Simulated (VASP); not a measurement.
## CsCaH3: single point with LDA

CsCaH3:

```
Cs Ca H
1.0
     4.62119    0.01540    0.01540
     0.01540    4.62119    0.01540
     0.01540    0.01540    4.62119
Cs Ca H
1 1 3
Direct
  0.00000 0.00000 0.00000
  0.50000 0.50000 0.50000
  0.50000 0.00000 0.50000
  0.00000 0.50000 0.50000
  0.50000 0.50000 0.00000
```

```yaml
Program: VASP 6.6.1
Task: single point
Functional: LDA
Potentials_or_basis: VASP PAW LDA potentials, release 64 (Cs_sv, Ca_sv, H)
Cutoff: 500 eV
k_mesh: 4 × 4 × 4
Occupations: fermi-dirac, width 0.02 eV
Spin: no spin polarisation
```

```yaml
Pressure: -2.3 GPa
Band_gap_on_the_k_mesh: 2.78 eV
```

Stress tensor (GPa, compression positive):
```
-2.34 -0.12 -0.12
-0.12 -2.34 -0.12
-0.12 -0.12 -2.34
```

Levels at points of the mesh, in eV from the valence-band top:
```tsv
k point	band 9	band 10	band 11	band 12	band 13	band 14
(0.00, 0.00, 0.00)	-2.83	-0.70	-0.70	5.32	5.32	5.37
(0.50, 0.00, 0.00)	-1.26	-0.91	-0.41	4.66	5.13	5.14
(0.50, 0.50, 0.00)	-1.52	-0.03	0.00	2.78	4.20	4.20
(0.50, 0.50, 0.50)	-0.66	-0.61	-0.61	4.41	4.45	4.45
```

It took 23 s on 1 thread of Intel Xeon 8481C, with other jobs on the host, peak memory 0.18 GiB.

Caveat: spin-orbit coupling is left out, which moves the levels of the heavy elements. A k mesh can miss the band edges.
